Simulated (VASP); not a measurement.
# C (R-3m) in VASP: single point with r2SCAN

Aim: the single point of C with r2SCAN.

Everything below comes from runs of VASP 6.6.1. Logs are shortened: lines on timing, memory, paths and dates and some standing lists are left out, and cuts for length are marked.

### Step 1. The cell of the first run

It takes space group R-3m (No. 166, trigonal). The conventional cell has a = 2.511 Å, b = 2.511 Å, c = 31.008 Å, α = 90.00°, β = 90.00°, γ = 120.00°. Within 2.1 Å of C (site symmetry 3m) lie 4 C at 1.54 Å. Within 2.1 Å of C (site symmetry 3m) lie 4 C at 1.54 Å. Within 2.1 Å of C (site symmetry 3m) lie 4 C at 1.54 Å. C (site symmetry 3m) has 4 C at 1.54 to 1.57 Å within 2.1 Å. C (site symmetry 3m) has 4 C at 1.54 to 1.57 Å within 2.1 Å.

### Step 2. Single point, r2SCAN

The input, POSCAR:

```
C
1.0
    1.2556695587      0.7249611578     10.3359979276
   -1.2556695587      0.7249611578     10.3359979276
    0.0000000000     -1.4499223155     10.3359979276
C
10
Direct
    0.0248178013      0.0248178013      0.0248178013
    0.9751821987      0.9751821987      0.9751821987
    0.1086959628      0.1086959628      0.1086959628
    0.8913040372      0.8913040372      0.8913040372
    0.1583685877      0.1583685877      0.1583685877
    0.8416314123      0.8416314123      0.8416314123
    0.3748531781      0.3748531781      0.3748531781
    0.6251468219      0.6251468219      0.6251468219
    0.4253325571      0.4253325571      0.4253325571
    0.5746674429      0.5746674429      0.5746674429
```

The input, INCAR.step1:

```
  PREC = Accurate
  ENCUT = 880
  ISMEAR = 0
  SIGMA = 0.02
  LREAL = F
  LASPH = T
  NELM = 120
  NBANDS = 31
  GGA = PE
  ALGO = Normal
  EDIFF = 1E-5
  LWAVE = T
  LCHARG = F
  GGA_COMPAT = F
  KPAR = 8
```

The input, INCAR.step2:

```
  PREC = Accurate
  ENCUT = 880
  EDIFF = 1E-6
  ISMEAR = 0
  SIGMA = 0.02
  LREAL = F
  LASPH = T
  NELM = 120
  ALGO = Normal
  ISIF = 2
  LWAVE = F
  LCHARG = T
  METAGGA = R2SCAN
  LMIXTAU = T
  LVHAR = T
  NBANDS = 31
  ISTART = 1
  GGA_COMPAT = F
  KPAR = 8
```

The input, KPOINTS:

```
Automatic mesh
0
Gamma
  12 12 12
```

Potentials or basis: VASP PAW PBE potentials, release 64 (C).

On the command line:

```
$ cat potpaw_PBE.64/C/POTCAR > POTCAR
$ cp INCAR.step1 INCAR
$ mpirun -np 8 vasp_std > vasp.out
$ cp INCAR.step2 INCAR
$ mpirun -np 8 vasp_std > vasp.out
```

OUTCAR:

```text
PREC = Accurate
   ENCUT = 880
   EDIFF = 1E-6
   ISMEAR = 0
   LREAL = F
   LASPH = T
   NELM = 120
   ISIF = 2
   METAGGA = R2SCAN
   ISTART = 1

 ion  position               nearest neighbor table
   1  0.025  0.025  0.025-   2 1.54   7 1.54   7 1.54   7 1.54
   2  0.975  0.975  0.975-   1 1.54   8 1.54   8 1.54   8 1.54
   3  0.109  0.109  0.109-   9 1.54   9 1.54   9 1.54   5 1.54
   4  0.891  0.891  0.891-  10 1.54  10 1.54  10 1.54   6 1.54
   5  0.158  0.158  0.158-   6 1.54   6 1.54   6 1.54   3 1.54
   6  0.842  0.842  0.842-   5 1.54   5 1.54   5 1.54   4 1.54
   7  0.375  0.375  0.375-   1 1.54   1 1.54   1 1.54   9 1.57
   8  0.625  0.625  0.625-   2 1.54   2 1.54   2 1.54  10 1.57
   9  0.425  0.425  0.425-   3 1.54   3 1.54   3 1.54   7 1.57
  10  0.575  0.575  0.575-   4 1.54   4 1.54   4 1.54   8 1.57

  LATTYP: Found a trigonal (rhomboedric) cell.
 ALAT       =    10.4371992354
 COS(alpha) =     0.9710523856

  Lattice vectors:

 A1 = (   1.2556695587,   0.7249611578,  10.3359979276)
 A2 = (  -1.2556695587,   0.7249611578,  10.3359979276)
 A3 = (   0.0000000000,  -1.4499223155,  10.3359979276)

Analysis of symmetry for initial positions (statically):
=====================================================================
 Subroutine PRICEL returns:
 Original cell was already a primitive cell.

 Routine SETGRP: Setting up the symmetry group for a
 trigonal (rhombohedral) supercell.

 Subroutine GETGRP returns: Found 12 space group operations
 (whereof 12 operations were pure point group operations)
 out of a pool of 12 trial point group operations.

The static configuration has the point symmetry D_3d.

Analysis of symmetry for dynamics (positions and initial velocities):
=====================================================================
 Subroutine PRICEL returns:
 Original cell was already a primitive cell.

 Routine SETGRP: Setting up the symmetry group for a
 trigonal (rhombohedral) supercell.

 Subroutine GETGRP returns: Found 12 space group operations
 (whereof 12 operations were pure point group operations)
 out of a pool of 12 trial point group operations.

The dynamic configuration has the point symmetry D_3d.

 Subroutine INISYM returns: Found 12 space group operations
 (whereof 12 operations are pure point group operations),
 and found     1 'primitive' translations

----------------------------------------------------------------------------------------

                                     Primitive cell

  volume of cell :      56.4539

  direct lattice vectors                    reciprocal lattice vectors
     1.255669559  0.724961158 10.335997928     0.398193933  0.229897374  0.032249748
    -1.255669559  0.724961158 10.335997928    -0.398193933  0.229897374  0.032249748
     0.000000000 -1.449922316 10.335997928     0.000000000 -0.459794749  0.032249748

  length of vectors
    10.437199235 10.437199235 10.437199235     0.460924351  0.460924351  0.460924351

  position of ions in fractional coordinates (direct lattice)
     0.024817801  0.024817801  0.024817801
     0.975182199  0.975182199  0.975182199
     0.108695963  0.108695963  0.108695963
     0.891304037  0.891304037  0.891304037
     0.158368588  0.158368588  0.158368588
     0.841631412  0.841631412  0.841631412
     0.374853178  0.374853178  0.374853178
     0.625146822  0.625146822  0.625146822
     0.425332557  0.425332557  0.425332557
     0.574667443  0.574667443  0.574667443

  ion indices of the primitive-cell ions
   primitive index   ion index
                 1           1
                 2           2
                 3           3
                 4           4
                 5           5
                 6           6
                 7           7
                 8           8
                 9           9
                10          10

----------------------------------------------------------------------------------------

 KPOINTS: Automatic mesh

Automatic generation of k-mesh.
 Grid dimensions read from file:
 generate k-points for:   12   12   12

 Generating k-lattice:

  Cartesian coordinates                     Fractional coordinates (reciprocal lattice)
     0.033182828  0.019158115  0.002687479     0.083333333  0.000000000 -0.000000000
    -0.033182828  0.019158115  0.002687479     0.000000000  0.083333333 -0.000000000
     0.000000000 -0.038316229  0.002687479    -0.000000000 -0.000000000  0.083333333

  Length of vectors
     0.038410363  0.038410363  0.038410363

  Shift w.r.t. Gamma in fractional coordinates (k-lattice)
     0.000000000  0.000000000  0.000000000

 Subroutine IBZKPT returns following result:
 ===========================================

 Found    189 irreducible k-points:

 Following reciprocal coordinates:
            Coordinates               Weight
  0.000000  0.000000  0.000000      1.000000
  0.083333 -0.000000 -0.000000      6.000000
  0.166667  0.000000 -0.000000      6.000000
  0.250000 -0.000000  0.000000      6.000000
  0.333333 -0.000000 -0.000000      6.000000
  0.416667  0.000000  0.000000      6.000000
[... 16 lines left out ...]
  0.500000  0.166667  0.000000     12.000000
 -0.416667  0.166667  0.000000     12.000000
 [... further k-points ...]
   k-points           NKPTS =    189   k-points in BZ     NKDIM =    189   number of bands    NBANDS=     31
   number of dos      NEDOS =    301   number of ions     NIONS =     10
   total plane-waves  NPLWV = ******
   dimension x,y,z NGX =   108 NGY =  108 NGZ =  108
   dimension x,y,z NGXF=   216 NGYF=  216 NGZF=  216
   ions per type =              10
   NGX,Y,Z   is equivalent  to a cutoff of  17.20, 17.20, 17.20 a.u.
   NGXF,Y,Z  is equivalent  to a cutoff of  34.40, 34.40, 34.40 a.u.
 SYSTEM =  unknown system
   PREC   = accura    normal or accurate (medium, high low for compatibility)
   ISTART =      1    job   : 0-new  1-cont  2-samecut
   ICHARG =      0    charge: 1-file 2-atom 10-const
   ISPIN  =      1    spin polarized calculation?
   LNONCOLLINEAR =      F non collinear calculations
   LSORBIT =      F    spin-orbit coupling
   LASPH  =      T    aspherical Exc in radial PAW
   ENCUT  =  880.0 eV  64.68 Ry    8.04 a.u.  25.25 25.25 25.25*2*pi/ulx,y,z
   NELM   =    120;   NELMIN=  2; NELMDL=  0     # of ELM steps
   EDIFF  = 0.1E-05   stopping-criterion for ELM
   LREAL  =      F    real-space projection
   EDIFFG = 0.1E-04   stopping-criterion for IOM
   NSW    =      0    number of steps for IOM
   IBRION =     -1    ionic relax: 0-MD 1-quasi-New 2-CG
   NFREE  =      0    steps in history (QN), initial steepest desc. (CG)
   ISIF   =      2    stress and relaxation
   ISYM   =      2    0-nonsym 1-usesym 2-fastsym
   POTIM  = 0.5000    time-step for ionic-motion
   TEBEG  =    0.0;   TEEND  =   0.0 temperature during run
   PSTRESS=    0.0 pullay stress
   NELECT =      40.0000    total number of electrons
   NUPDOWN=      -1.0000    fix difference up-down
   EMIN   =  10.00;   EMAX   =-10.00  energy-range for DOS
   EFERMI =   0.00;   METHOD = LEGACY
   ISMEAR =     0;   SIGMA  =   0.02  broadening in eV -4-tet -1-fermi 0-gaus
   EFERMI_NEDOS =   21; number of points for ismear=-14 and -15
   IALGO  =     38    algorithm
   IMIX   =      4    mixing-type and parameters
     AMIX     =   0.40;   BMIX     =  1.00
     AMIX_MAG =   1.60;   BMIX_MAG =  1.00
  volume/ion in A,a.u.               =       5.65        38.10
  Fermi-wavevector in a.u.,A,eV,Ry     =   1.459476  2.758009 28.981357  2.130070
  Thomas-Fermi vector in A             =   2.576038
   LORBIT       =      0    0 simple, 1 ext, 2 COOP (PROOUT), +10 PAW based schemes
   METAGGA = R2SCAN    functional components
   LHFCALC =     F    Hartree Fock is set to
   AEXX    =    0.0000 exact exchange contribution
   IVDW    =     0    specifies the selected vdW correction
   LEPSILON=     F    determine dielectric tensor
   LRPA    =     F    only Hartree local field effects (RPA)
 non-spin polarized calculation
 Gauss-broadening in eV      SIGMA  =   0.02
  energy-cutoff  :      880.00
  volume of cell :       56.45
 maximum number of plane-waves:      3388
 NGX is ok and might be reduce to   108

 number of electron      40.0000000 magnetization

 Free energy of the ion-electron system (eV)
  ---------------------------------------------------
  ext. energy  EPLUGINS =         0.00000000
  ---------------------------------------------------
  free energy    TOTEN  =       -98.30160393 eV

  energy without entropy =      -98.30160393  energy(sigma->0) =      -98.30160393

 E-fermi :  10.0461     XC(G=0): -14.2790

 val. band max:        9.8869364520   @ k =   0.0000   0.0000   0.0000
 cond. band min:      14.6041898871   @ k =  -0.3333  -0.3333   0.0833
 fundamental gap:      4.7172534350
 Fermi energy:        10.0460595293

 k-point     1 :       0.0000    0.0000    0.0000
  band No.  band energies     occupation
      1     -12.9921      2.00000
      2     -11.8884      2.00000
      3     -11.8093      2.00000
      4      -8.6006      2.00000
      5      -8.5793      2.00000
      6      -2.3790      2.00000
[... 23 lines left out ...]
     30      18.6687      0.00000
     31      18.9013      0.00000

 k-point     2 :       0.0833   -0.0000   -0.0000
  band No.  band energies     occupation
      1     -12.8114      2.00000
      2     -11.7441      2.00000
      3     -11.5959      2.00000
      4      -8.5307      2.00000
      5      -8.3095      2.00000
      6      -2.3770      2.00000
[... 23 lines left out ...]
     30      18.8012      0.00000
     31      19.1975      0.00000

 k-point     3 :       0.1667    0.0000   -0.0000
  band No.  band energies     occupation
      1     -12.2713      2.00000
      2     -11.2664      2.00000
      3     -11.0053      2.00000
      4      -8.1309      2.00000
      5      -7.6969      2.00000
      6      -2.0982      2.00000
[... 703 lines left out ...]
     30      20.8790      0.00000
     31      21.2091      0.00000

 k-point    24 :      -0.4167    0.1667    0.0000
  band No.  band energies     occupation
      1      -6.8254      2.00000
      2      -6.4291      2.00000
      3      -6.0442      2.00000
      4      -5.0269      2.00000
      5      -4.8019      2.00000
      6      -3.7640      2.00000
[... 23 lines left out ...]
     30      20.9443      0.00000
     31      21.3022      0.00000

 [... further k-points ...]

------------------------ aborting loop because EDIFF is reached ----------------------------------------

  FORCE on cell =-STRESS in cart. coord.  units (eV):
  Direction    XX          YY          ZZ          XY          YZ          ZX
  --------------------------------------------------------------------------------------
  -------------------------------------------------------------------------------------
  Total        0.2492091      0.2492091      0.2468993      0.0000000      0.0000000      0.0000000
  in kB        7.0726264      7.0726264      7.0070744      0.0000000      0.0000000      0.0000000
  external PRESSURE =       7.0507758 kB  Pullay stress =       0.0000000 kB

 VOLUME and BASIS-vectors are now :
 -----------------------------------------------------------------------------
  energy-cutoff  :      880.00
  volume of cell :       56.45
      direct lattice vectors                 reciprocal lattice vectors
     1.255669559  0.724961158 10.335997928     0.398193933  0.229897374  0.032249748
    -1.255669559  0.724961158 10.335997928    -0.398193933  0.229897374  0.032249748
     0.000000000 -1.449922316 10.335997928     0.000000000 -0.459794749  0.032249748

 POSITION                                       TOTAL-FORCE (eV/Angst)
 -----------------------------------------------------------------------------------
      0.00000      0.00000      0.76955         0.000000     -0.000000     -0.001670
      0.00000      0.00000     30.23844         0.000000      0.000000      0.001670
      0.00000      0.00000      3.37044         0.000000      0.000000      0.001819
      0.00000      0.00000     27.63755         0.000000     -0.000000     -0.001819
      0.00000      0.00000      4.91069         0.000000     -0.000000     -0.000479
      0.00000      0.00000     26.09730         0.000000      0.000000      0.000479
      0.00000      0.00000     11.62345         0.000000      0.000000      0.003984
      0.00000      0.00000     19.38455         0.000000     -0.000000     -0.003984
      0.00000      0.00000     13.18871         0.000000     -0.000000     -0.004302
      0.00000      0.00000     17.81928         0.000000      0.000000      0.004302
 -----------------------------------------------------------------------------------
    total drift:                                0.000000      0.000000      0.000000

  FREE ENERGIE OF THE ION-ELECTRON SYSTEM (eV)
  ---------------------------------------------------
  free  energy   TOTEN  =       -98.3016039300 eV

  energy  without entropy=      -98.3016039300  energy(sigma->0) =      -98.30160393
```

It took 1.6 h on 8 MPI ranks of AMD EPYC 9R45 (Zen 5), shared host; peak memory 2.5 GiB.

What came out:

- Free energy: -98.3016 eV
- Pressure: 0.7 GPa
- Largest force: 0.004 eV/Å
- Band gap on the k mesh: 4.72 eV (least direct gap 5.60 eV)

Forces on the atoms (eV/Å):
```
C    0.000  0.000 -0.002
C    0.000  0.000  0.002
C    0.000  0.000  0.002
C    0.000  0.000 -0.002
C    0.000  0.000  0.000
C    0.000  0.000  0.000
C    0.000  0.000  0.004
C    0.000  0.000 -0.004
C    0.000  0.000 -0.004
C    0.000  0.000  0.004
```

Caveat: the PAW data sets were made with another functional, which shifts forces and pressure a little.
